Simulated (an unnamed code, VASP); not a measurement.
**CsLi3 in VASP and in the unnamed code**

```
CELL_PARAMETERS angstrom
4.30814 0.00000 0.00000
0.00000 4.30814 0.00000
0.00000 0.00000 4.30814
ATOMIC_POSITIONS crystal
Cs 0.00000 0.00000 0.00000
Li 0.00000 0.50000 0.50000
Li 0.50000 0.00000 0.50000
Li 0.50000 0.50000 0.00000
```

Alike in both runs: task relaxation of cell and atoms; functional PBE; k mesh 4 × 4 × 4; occupations gaussian, width 0.1 eV; no spin polarisation.

|  | VASP | unnamed code |
| --- | --- | --- |
| version | VASP 6.6.1 | unnamed code |
| potentials or method | VASP PAW PBE potentials, release 64 (Cs_sv, Li_sv), cutoff 600 eV | scalar-relativistic, plane waves, PAW |
| valence electrons in the cell | 18 | 18 |

The unnamed code gave:

- gap on the k mesh at the Fermi level, each at its own relaxed structure (eV): none
- relaxed volume (Å³/atom): 40.65
- relaxed cell length with the largest relative difference (Å): 5.458

What did VASP give for the same quantities?

gap on the k mesh at the Fermi level, each at its own relaxed structure (eV): none; relaxed volume (Å³/atom): 33.50; relaxed cell length with the largest relative difference (Å): 5.117.

A gap of «none» marks a metal or a gap that the smearing closes. One of these differences is far larger than is usual between the two programs; its cause wasn't traced.

The k mesh is coarse, so the values compare programs but aren't converged. Spin-orbit coupling is off throughout. Noted on VASP's run: the cutoff is short for stress, so the pressure is rough; the volume moved by over 15 %.

Cost of the runs:

- unnamed code: 19 s of wall time on 1 thread of an Intel Xeon Platinum 8259CL (Skylake/Cascade Lake), started by `dft run input.yaml --threads 1 --pin off --max-ram 2560MiB --backend cpu --events-out ev --progress --plain --runs-dir out`.

Each run was timed once on a shared host, so it is rough. The unnamed code's time covers its whole relaxation, of 10 steps. The unnamed code was a development build. These times show the scale of the cost.
